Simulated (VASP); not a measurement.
Crystal: Be3GeS4.

```
CELL_PARAMETERS angstrom
5.34368 0.00000 0.00000
0.00000 5.34368 0.00000
0.00000 0.00000 5.34368
ATOMIC_POSITIONS crystal
Be 0.00000 0.00000 0.50000
Be 0.00000 0.50000 0.00000
Be 0.50000 0.00000 0.00000
Ge 0.00000 0.00000 0.00000
S 0.20900 0.20900 0.20900
S 0.20900 0.79100 0.79100
S 0.79100 0.20900 0.79100
S 0.79100 0.79100 0.20900
```

```yaml
Program: VASP 6.6.1
Task: relaxation of cell and atoms
Functional: PBEsol
Potentials_or_basis: VASP PAW PBE potentials, release 64 (Be, Ge_d, S)
Cutoff: 600 eV
k_mesh: 4 × 4 × 4
Occupations: fermi-dirac, width 0.03 eV
Spin: no spin polarisation
```

At the start: pressure 20.6 GPa; volume 19.07 Å³/atom.

Task: Where does the relaxation end?

Result: Over 18 steps the energy falls by 713.5 meV/atom and the volume is 16.05 Å³/atom (-15.8 %); space group P-43m (No. 215, to 0.1 Å) before and after.

The path:
```tsv
step	energy change (eV)	largest force (eV/Å)	pressure (GPa)	volume (Å³)
1	0.0000	7.9953	20.62	152.59
2	-2.0508	1.1354	-11.29	213.48
3	-3.7638	0.8188	-3.93	181.38
4	-3.7655	0.8553	-3.71	180.78
5	-3.7657	0.8947	-3.49	180.13
6	-4.1435	1.0804	-2.74	170.18
7	-5.0223	1.5780	1.57	142.55
8	-3.4842	1.8183	30.76	96.59
9	-4.9904	2.0195	6.34	130.66
10	-4.9955	2.0501	8.64	123.95
11	-5.1359	1.8241	8.42	122.46
12	-5.4031	1.0712	8.20	118.05
13	-5.0893	0.8643	8.22	109.55
14	-5.4291	0.7269	8.21	116.09
15	-5.5409	0.5713	6.35	118.70
16	-5.7046	0.0965	0.88	126.75
17	-5.7081	0.0207	0.03	128.17
18	-5.7081	0.0078	-0.10	128.42
```

Final structure:
```
Be Ge S
1.0
     5.04520    0.00000    0.00000
     0.00000    5.04520    0.00000
     0.00000    0.00000    5.04520
Be Ge S
3 1 4
Direct
  0.00000 0.00000 0.50000
  0.00000 0.50000 0.00000
  0.50000 0.00000 0.00000
  0.00000 0.00000 0.00000
  0.27500 0.27500 0.27500
  0.27500 0.72500 0.72500
  0.72500 0.27500 0.72500
  0.72500 0.72500 0.27500
```

Caveat: the volume moved by over 15 % at a fixed basis, so the end points are rough; the PAW data sets were made with another functional, which shifts forces and pressure a little.

Time and hardware: the PBEsol cell relaxation behind this (8 atoms in its input) took 12 min on one MPI rank of Intel Xeon (Emerald Rapids). Launch command: `mpirun -np 1 vasp_std > vasp.out`. The host was shared, so the time is rough.
